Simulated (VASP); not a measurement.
# In (P6_3/mmc) in VASP: relaxation of cell and atoms with LDA

Aim: the relaxation of cell and atoms of In with LDA.

All numbers are computed with VASP 6.6.1; they aren't measurements. Logs are shortened: lines on timing, memory, paths and dates and some standing lists are left out, and cuts for length are marked.

### 1 The cell of the first run

It takes space group P6_3/mmc (No. 194, hexagonal). Conventional cell: a = 2.444 Å, b = 2.444 Å, c = 3.960 Å, α = 90.00°, β = 90.00°, γ = 120.00°. Within 3.2 Å of In (site symmetry -6m2) lie 12 In at 2.43 to 2.44 Å.

This isn't the form of In at room conditions, which is tetragonal.

### 2 Relaxation of cell and atoms, LDA, target pressure 410 GPa, at which the enthalpy is minimised

INCAR

```
PREC     = Accurate       # precision mode
ENCUT    = 600            # plane-wave cutoff, eV
EDIFF    = 1E-6           # SCF threshold, eV
ISMEAR   = -1             # smearing method
SIGMA    = 0.08           # smearing width, eV
LREAL    = F              # projectors in reciprocal space
LASPH    = T              # aspherical terms in the spheres
NELM     = 60             # most SCF steps
ALGO     = Normal         # electronic algorithm
ISIF     = 3              # what is computed and relaxed
LWAVE    = F              # write WAVECAR
LCHARG   = F              # write CHGCAR
IBRION   = 2              # ionic algorithm
NSW      = 60             # ionic steps
EDIFFG   = -0.005         # ionic threshold
PSTRESS  = 4100.0
```

KPOINTS

```
regular mesh
0
Gamma
  18 18 10
```

POSCAR

```
In
1.0
    2.4442458851      0.0000000000      0.0000000000
   -1.2221229426      2.1167790296      0.0000000000
    0.0000000000      0.0000000000      3.9596783338
In
2
Direct
    0.3333333333      0.6666666667      0.2500000000
    0.6666666667      0.3333333333      0.7500000000
```

Potentials or basis: VASP PAW LDA potentials, release 64 (In_d).

Launch:

```
$ cat potpaw_LDA.64/In_d/POTCAR > POTCAR
$ mpirun -np 1 vasp_std > vasp.out
```

OUTCAR:

```text
PREC = Accurate
   ENCUT = 600
   EDIFF = 1E-6
   ISMEAR = -1
   LREAL = F
   LASPH = T
   NELM = 60
   ISIF = 3
   IBRION = 2
   NSW = 60
   EDIFFG = -0.005
   PSTRESS = 4100.0

 ion  position               nearest neighbor table
   1  0.333  0.667  0.250-   2 2.43   2 2.43   2 2.43   2 2.43   2 2.43   2 2.43   2 3.45   2 3.45
                             2 3.45   2 3.45   2 3.45   2 3.45
   2  0.667  0.333  0.750-   1 2.43   1 2.43   1 2.43   1 2.43   1 2.43   1 2.43   1 3.45   1 3.45
                             1 3.45   1 3.45   1 3.45   1 3.45

  LATTYP: Found a hexagonal cell.
 ALAT       =     2.4442458851
 C/A-ratio  =     1.6200000000

  Lattice vectors:

 A1 = (   2.4442458851,   0.0000000000,   0.0000000000)
 A2 = (  -1.2221229426,   2.1167790296,   0.0000000000)
 A3 = (   0.0000000000,   0.0000000000,   3.9596783338)

Analysis of symmetry for initial positions (statically):
=====================================================================
 Subroutine PRICEL returns:
 Original cell was already a primitive cell.

 Routine SETGRP: Setting up the symmetry group for a
 hexagonal supercell.

 Subroutine GETGRP returns: Found 24 space group operations
 (whereof 12 operations were pure point group operations)
 out of a pool of 24 trial point group operations.

The static configuration has the point symmetry D_3d.
 The point group associated with its full space group is D_6h.

Analysis of symmetry for dynamics (positions and initial velocities):
=====================================================================
 Subroutine PRICEL returns:
 Original cell was already a primitive cell.

 Routine SETGRP: Setting up the symmetry group for a
 hexagonal supercell.

 Subroutine GETGRP returns: Found 24 space group operations
 (whereof 12 operations were pure point group operations)
 out of a pool of 24 trial point group operations.

The dynamic configuration has the point symmetry D_3d.
 The point group associated with its full space group is D_6h.

 Subroutine INISYM returns: Found 24 space group operations
 (whereof 12 operations are pure point group operations),
 and found     1 'primitive' translations

----------------------------------------------------------------------------------------

                                     Primitive cell
[... 107 lines left out ...]
   EFERMI_NEDOS =   21; number of points for ismear=-14 and -15
   IALGO  =     38    algorithm
   IMIX   =      4    mixing-type and parameters
     AMIX     =   0.40;   BMIX     =  1.00
     AMIX_MAG =   1.60;   BMIX_MAG =  1.00
  volume/ion in A,a.u.               =      10.24        69.13
  Fermi-wavevector in a.u.,A,eV,Ry     =   1.772444  3.349433 42.743485  3.141557
  Thomas-Fermi vector in A             =   2.838835
   LORBIT       =      0    0 simple, 1 ext, 2 COOP (PROOUT), +10 PAW based schemes
   GGA     = CA    functional components
   LHFCALC =     F    Hartree Fock is set to
   AEXX    =    0.0000 exact exchange contribution
   IVDW    =     0    specifies the selected vdW correction
   LEPSILON=     F    determine dielectric tensor
   LRPA    =     F    only Hartree local field effects (RPA)
 conjugate gradient relaxation of ions
 non-spin polarized calculation
  energy-cutoff  :      600.00
  volume of cell :       20.49
 maximum number of plane-waves:       705
 NGX is ok and might be reduce to    20

--------------------------------------- Ionic step        1  -------------------------------------------

 number of electron      26.0000003 magnetization

 Free energy of the ion-electron system (eV)
  ---------------------------------------------------
  ext. energy  EPLUGINS =         0.00000000
  ---------------------------------------------------
  free energy    TOTEN  =         9.21922901 eV

  energy without entropy =        9.23355421  energy(sigma->0) =        9.22639161

------------------------ aborting loop because EDIFF is reached ----------------------------------------

  FORCE on cell =-STRESS in cart. coord.  units (eV):
  Direction    XX          YY          ZZ          XY          YZ          ZX
  --------------------------------------------------------------------------------------
  -------------------------------------------------------------------------------------
  Total       52.3528622     52.3528622     54.7713065     -0.0000000      0.0000000      0.0000000
  in kB     4094.2154078   4094.2154079   4283.3479881     -0.0000001      0.0000000      0.0000000
  external PRESSURE =      57.2596013 kB  Pullay stress =    4100.0000000 kB
[... 97 lines left out ...]
  energy  without entropy=        8.7279116227  energy(sigma->0) =        8.72043956

  enthalpy is  TOTEN    =        61.6349657430 eV   P V=       52.9219982459

[... ionic steps 4 to 9 ...]

--------------------------------------- Ionic step       10  -------------------------------------------

 number of electron      26.0000009 magnetization

------------------------ aborting loop because EDIFF is reached ----------------------------------------
[... 71 lines left out ...]
--------------------------------------- Ionic step       12  -------------------------------------------

 number of electron      26.0000009 magnetization

 Free energy of the ion-electron system (eV)
  ---------------------------------------------------
  ext. energy  EPLUGINS =         0.00000000
  ---------------------------------------------------
  free energy    TOTEN  =         9.01336715 eV

  energy without entropy =        9.02985109  energy(sigma->0) =        9.02160912

 E-fermi :  26.2447     XC(G=0): -15.8415

 val. band max:       26.2437716967   @ k =   0.2778   0.1667   0.1000
 cond. band min:      26.2509721541   @ k =   0.2778   0.2222   0.2000
 fundamental gap:      0.0072004574
 Fermi energy:        26.2447116701

 k-point     1 :       0.0000    0.0000    0.0000
  band No.  band energies     occupation
      1       4.6712      2.00000
      2       5.3753      2.00000
      3       6.4534      2.00000
      4       6.6934      2.00000
      5       6.6934      2.00000
      6       7.0282      2.00000
[... 457 lines left out ...]
      4       6.6078      2.00000
      5       7.1857      2.00000
      6       7.4574      2.00000
[... 9 lines left out ...]
     16      31.1054      0.00000
     17      31.3052      0.00000

 [... further k-points ...]

------------------------ aborting loop because EDIFF is reached ----------------------------------------

  FORCE on cell =-STRESS in cart. coord.  units (eV):
  Direction    XX          YY          ZZ          XY          YZ          ZX
  --------------------------------------------------------------------------------------
  -------------------------------------------------------------------------------------
  Total       52.6122721     52.6122721     52.6132778     -0.0000000     -0.0000000      0.0000000
  in kB     4099.9087244   4099.9087245   4099.9870971     -0.0000004     -0.0000000      0.0000000
  external PRESSURE =      -0.0651513 kB  Pullay stress =    4100.0000000 kB
[... 21 lines left out ...]
  energy  without entropy=        9.0298510905  energy(sigma->0) =        9.02160912

  enthalpy is  TOTEN    =        61.6268105189 eV   P V=       52.6134433728

 reached required accuracy - stopping structural energy minimisation
```

CONTCAR:

```text
In
   1.00000000000000
     2.4289406932819699   -0.0000000000936889   -0.0000000000000000
    -1.2144703467718090    2.1035243447479668    0.0000000000000000
     0.0000000000000000   -0.0000000000000000    4.0240095062730505
  In
     2
Direct
     0.3333333332999970    0.6666666667000030    0.2500000000000000
     0.6666666667000030    0.3333333332999970    0.7500000000000000

  0.00000000E+00  0.00000000E+00  0.00000000E+00
  0.00000000E+00  0.00000000E+00  0.00000000E+00
```

Wall time 11 min (1 thread of Oxide Virtual Turin-like, shared host); peak memory 0.17 GiB.

Results:

```yaml
Free_energy: 9.0134 eV
Relaxed_volume: 10.28 Å³/atom
Relaxed_cell: a = 2.429 Å, b = 2.429 Å, c = 4.024 Å, α = 90.00°, β = 90.00°, γ = 120.00°
Space_group_after_relaxing_to_0.1_Å: P6_3/mmc (No. 194)
Energy_change_on_relaxing_the_run_minimises_the_enthalpy: -102.9 meV/atom
Ionic_steps: 12
Pressure_after_relaxing: 410.0 GPa
Band_gap_on_the_k_mesh: zero (bands 13 and 14 overlap by 9.51 eV)
```

Step by step:
```tsv
step	energy change (eV)	largest force (eV/Å)	pressure (GPa)	volume (Å³)
1	0.0000	0.0000	415.73	20.49
2	-2.5393	0.0000	343.70	21.57
3	-0.5063	0.0000	401.41	20.68
4	0.4070	0.0000	427.12	20.34
5	-0.2466	0.0000	408.85	20.58
6	-0.2596	0.0000	408.42	20.58
7	0.0228	0.0000	416.53	20.47
8	-0.2024	0.0000	410.10	20.56
9	-0.2036	0.0000	410.06	20.56
10	-0.2082	0.0000	409.86	20.56
11	-0.2075	0.0000	409.93	20.56
12	-0.2059	0.0000	409.99	20.56
```

Final structure:
```xyz
2
Lattice="2.4289 0.0000 0.0000 -1.2145 2.1035 0.0000 0.0000 0.0000 4.0240" Properties=species:S:1:pos:R:3 pbc="T T T"
In    0.0000    1.4024    1.0060
In    1.2145    0.7012    3.0180
```

Levels at points of the mesh, in eV from the Fermi level:
| k point | band 9 | band 10 | band 11 | band 12 | band 13 | band 14 | band 15 | band 16 | band 17 |
| --- | --- | --- | --- | --- | --- | --- | --- | --- | --- |
| (0.00, 0.00, 0.00) | -18.56 | -17.03 | -17.03 | -10.77 | -4.75 | 9.33 | 11.29 | 12.09 | 15.51 |
| (0.50, 0.00, 0.00) | -16.77 | -16.57 | -10.06 | -7.76 | -0.25 | -0.14 | 3.99 | 4.00 | 4.73 |
| (0.00, 0.00, 0.50) | -17.53 | -17.53 | -17.40 | -17.40 | 5.02 | 5.02 | 9.90 | 9.90 | 15.40 |
| (0.50, 0.00, 0.50) | -16.65 | -16.65 | -9.01 | -9.01 | -2.98 | -2.98 | 8.28 | 8.28 | 8.87 |

Caveat: the cell is relaxed towards a set pressure, so the run minimises the enthalpy, not the energy; spin-orbit coupling is left out, which moves the levels of the heavy elements.
